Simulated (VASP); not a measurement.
# SnO2 (1T sheet) in VASP: notebook

Runs on SnO2 (1T sheet). Level: PBE. Tasks: single point.

All numbers are computed with VASP 6.6.1; they aren't measurements. Logs are shortened: lines on timing, memory, paths and dates and some standing lists are left out, and cuts for length are marked.

## (1) The cell of the first run

The cell holds a slab with vacuum, 3 atoms: a = 3.227 Å, b = 3.227 Å, c = 28.229 Å, α = 90.00°, β = 90.00°, γ = 120.00°.

## (2) Single point, PBE

INCAR reads:

```
  ALGO = Normal
  DIPOL = 0.5 0.5 0.319
  EDIFF = 1E-6
  ENCUT = 520
  GGA = PE
  GGA_COMPAT = F
  IDIPOL = 3
  ISIF = 2
  ISMEAR = 0
  LASPH = T
  LCHARG = F
  LDIPOL = T
  LREAL = F
  LWAVE = F
  NBANDS = 20
  NELM = 120
  NELMDL = -8
  PREC = Accurate
  SIGMA = 0.1
```

KPOINTS reads:

```
k-points
0
Gamma
  12 12 1
```

POSCAR reads:

```
SnO2
1.0
    3.2274976514     -0.0000003466      0.0000000000
   -1.6137485255      2.7950951301      0.0000000000
    0.0000000000      0.0000000000     28.2289928800
Sn O
1 2
Direct
    0.3333333333      0.6666666667      0.3188211509
    0.6666666667      0.3333333333      0.3546601384
    0.0000000000      0.0000000000      0.2829821635
```

Potentials or basis: VASP PAW PBE potentials, release 64 (Sn_d, O).

Run with:

```console
$ cat potpaw_PBE.64/Sn_d/POTCAR potpaw_PBE.64/O/POTCAR > POTCAR
$ mpirun -np 1 vasp_std > vasp.out
```

OUTCAR:

```text
EDIFF = 1E-6
   ENCUT = 520
   GGA = PE
   ISIF = 2
   ISMEAR = 0
   LASPH = T
   LREAL = F
   NELM = 120
   NELMDL = -8
   PREC = Accurate

 ion  position               nearest neighbor table
   1  0.333  0.667  0.319-   3 2.12   3 2.12   3 2.12   2 2.12   2 2.12   2 2.12
   2  0.667  0.333  0.355-   1 2.12   1 2.12   1 2.12
   3  0.000  0.000  0.283-   1 2.12   1 2.12   1 2.12

  LATTYP: Found a hexagonal cell.
 ALAT       =     3.2274976514
 C/A-ratio  =     8.7464022996

  Lattice vectors:

 A1 = (   3.2274976514,  -0.0000003466,   0.0000000000)
 A2 = (  -1.6137485255,   2.7950951301,   0.0000000000)
 A3 = (   0.0000000000,   0.0000000000,  28.2289928800)

Analysis of symmetry for initial positions (statically):
=====================================================================
 Subroutine PRICEL returns:
 Original cell was already a primitive cell.

 Routine SETGRP: Setting up the symmetry group for a
 hexagonal supercell.

 Subroutine GETGRP returns: Found 12 space group operations
 (whereof  6 operations were pure point group operations)
 out of a pool of 24 trial point group operations.

The static configuration has the point symmetry C_3v.
 The point group associated with its full space group is D_3d.

Analysis of symmetry for dynamics (positions and initial velocities):
=====================================================================
 Subroutine PRICEL returns:
 Original cell was already a primitive cell.

 Routine SETGRP: Setting up the symmetry group for a
 hexagonal supercell.

 Subroutine GETGRP returns: Found 12 space group operations
 (whereof  6 operations were pure point group operations)
 out of a pool of 24 trial point group operations.

The dynamic configuration has the point symmetry C_3v.
 The point group associated with its full space group is D_3d.

 Subroutine INISYM returns: Found 12 space group operations
 (whereof  6 operations are pure point group operations),
 and found     1 'primitive' translations

----------------------------------------------------------------------------------------

                                     Primitive cell

  volume of cell :     254.6583

  direct lattice vectors                    reciprocal lattice vectors
     3.227497651 -0.000000347  0.000000000     0.309837580  0.178884766  0.000000000
[... 78 lines left out ...]
   LSORBIT =      F    spin-orbit coupling
   LASPH  =      T    aspherical Exc in radial PAW
   ENCUT  =  520.0 eV  38.22 Ry    6.18 a.u.   6.00  6.00 52.49*2*pi/ulx,y,z
   NELM   =    120;   NELMIN=  2; NELMDL= -8     # of ELM steps
   EDIFF  = 0.1E-05   stopping-criterion for ELM
   LREAL  =      F    real-space projection
[... 7 lines left out ...]
   TEBEG  =    0.0;   TEEND  =   0.0 temperature during run
   PSTRESS=    0.0 pullay stress
   NELECT =      26.0000    total number of electrons
   NUPDOWN=      -1.0000    fix difference up-down
   EMIN   =  10.00;   EMAX   =-10.00  energy-range for DOS
   EFERMI =   0.00;   METHOD = LEGACY
   ISMEAR =     0;   SIGMA  =   0.10  broadening in eV -4-tet -1-fermi 0-gaus
   EFERMI_NEDOS =   21; number of points for ismear=-14 and -15
   IALGO  =     38    algorithm
   IMIX   =      4    mixing-type and parameters
     AMIX     =   0.40;   BMIX     =  1.00
     AMIX_MAG =   1.60;   BMIX_MAG =  1.00
  volume/ion in A,a.u.               =      84.89       572.84
  Fermi-wavevector in a.u.,A,eV,Ry     =   0.765150  1.445924  7.965595  0.585455
  Thomas-Fermi vector in A             =   1.865208
   LORBIT       =      0    0 simple, 1 ext, 2 COOP (PROOUT), +10 PAW based schemes
   GGA     = PE    functional components
   LHFCALC =     F    Hartree Fock is set to
   AEXX    =    0.0000 exact exchange contribution
   IVDW    =     0    specifies the selected vdW correction
   LEPSILON=     F    determine dielectric tensor
   LRPA    =     F    only Hartree local field effects (RPA)
 non-spin polarized calculation
 Gauss-broadening in eV      SIGMA  =   0.10
  energy-cutoff  :      520.00
  volume of cell :      254.66
 maximum number of plane-waves:      6948
   NGX = 13   NGY = 13   NGZ =105

 dipolmoment           0.000000      0.000000     -0.000007 electrons x Angstroem

 number of electron      25.9999996 magnetization

 dipolmoment           0.000000      0.000000      0.000004 electrons x Angstroem

 Free energy of the ion-electron system (eV)
  ---------------------------------------------------
  ext. energy  EPLUGINS =         0.00000000
  ---------------------------------------------------
  free energy    TOTEN  =       -18.18295789 eV

  energy without entropy =      -18.18295789  energy(sigma->0) =      -18.18295789

 E-fermi :  -5.8549     XC(G=0):  -2.0092

 val. band max:       -6.3631971868   @ k =   0.2500   0.2500   0.0000
 cond. band min:      -3.7732674728   @ k =   0.0000   0.0000   0.0000
 fundamental gap:      2.5899297140
 Fermi energy:        -5.8549238757

 k-point     1 :       0.0000    0.0000    0.0000
  band No.  band energies     occupation
      1     -26.2450      2.00000
      2     -26.0239      2.00000
      3     -26.0239      2.00000
      4     -25.8439      2.00000
      5     -25.8439      2.00000
      6     -24.1383      2.00000
[... 426 lines left out ...]
     19       6.4272      0.00000
     20       6.4272      0.00000

------------------------ aborting loop because EDIFF is reached ----------------------------------------

 vacuum level on the upper side and lower side of the slab       (xc-potential included)        -0.007        -0.007

  FORCE on cell =-STRESS in cart. coord.  units (eV):
  Direction    XX          YY          ZZ          XY          YZ          ZX
  --------------------------------------------------------------------------------------
  -------------------------------------------------------------------------------------
  Total        0.1978296      0.1978296      0.0470156      0.0000000     -0.0000000     -0.0000000
  in kB        1.2446406      1.2446406      0.2957974      0.0000000     -0.0000000     -0.0000000
  external PRESSURE =       0.9283595 kB  Pullay stress =       0.0000000 kB

 VOLUME and BASIS-vectors are now :
 -----------------------------------------------------------------------------
  energy-cutoff  :      520.00
  volume of cell :      254.66
      direct lattice vectors                 reciprocal lattice vectors
     3.227497651 -0.000000347  0.000000000     0.309837580  0.178884766  0.000000000
    -1.613748525  2.795095130  0.000000000     0.000000038  0.357769598  0.000000000
     0.000000000  0.000000000 28.228992880     0.000000000  0.000000000  0.035424572

 POSITION                                       TOTAL-FORCE (eV/Angst)
 -----------------------------------------------------------------------------------
      0.00000      1.86340      9.00000         0.000000      0.000000      0.000000
      1.61375      0.93170     10.01170         0.000000     -0.000000      0.050237
      0.00000      0.00000      7.98830        -0.000000      0.000000     -0.050237
 -----------------------------------------------------------------------------------
    total drift:                               -0.000000      0.000000      0.000092

  FREE ENERGIE OF THE ION-ELECTRON SYSTEM (eV)
  ---------------------------------------------------
  free  energy   TOTEN  =       -18.1829578908 eV

  energy  without entropy=      -18.1829578908  energy(sigma->0) =      -18.18295789

 vacuum level on the upper side and lower side of the slab         1.955         1.955
```

stdout:

```text
POSCAR found type information on POSCAR SnO
 POSCAR found :  2 types and       3 ions
 scaLAPACK will be used
 LDA part: xc-table for (Slater+PW92), standard interpolation
 POSCAR, INCAR and KPOINTS ok, starting setup
 FFT: planning ... GRIDC
 FFT: planning ... GRID_SOFT
 FFT: planning ... GRID
 WAVECAR not read
 entering main loop
```

Run time: 3.7 min. Hardware: 1 thread of AMD EPYC 7R13, shared host; peak memory 0.35 GiB.

What came out:

```
Free energy            : -18.1830 eV
Largest force          : 0.050 eV/Å
Band gap on the k mesh : 2.59 eV, indirect (least direct gap 3.15 eV)
```

Forces in eV/Å, atoms in the order of the input:
```
Sn   0.000  0.000  0.000
O    0.000  0.000  0.050
O    0.000  0.000 -0.050
```

Levels at points of the mesh, in eV from the valence-band top:
```
           k point  band 11  band 12  band 13  band 14  band 15  band 16
(0.00, 0.00, 0.00)    -0.73    -0.73    -0.56     2.59     5.75     8.10
(0.50, 0.00, 0.00)    -1.14    -0.38    -0.12     5.37     7.41    10.39
```

Caveat: spin-orbit coupling is left out, which moves the levels of the heavy elements.

(Continued in part 2 of 2.)
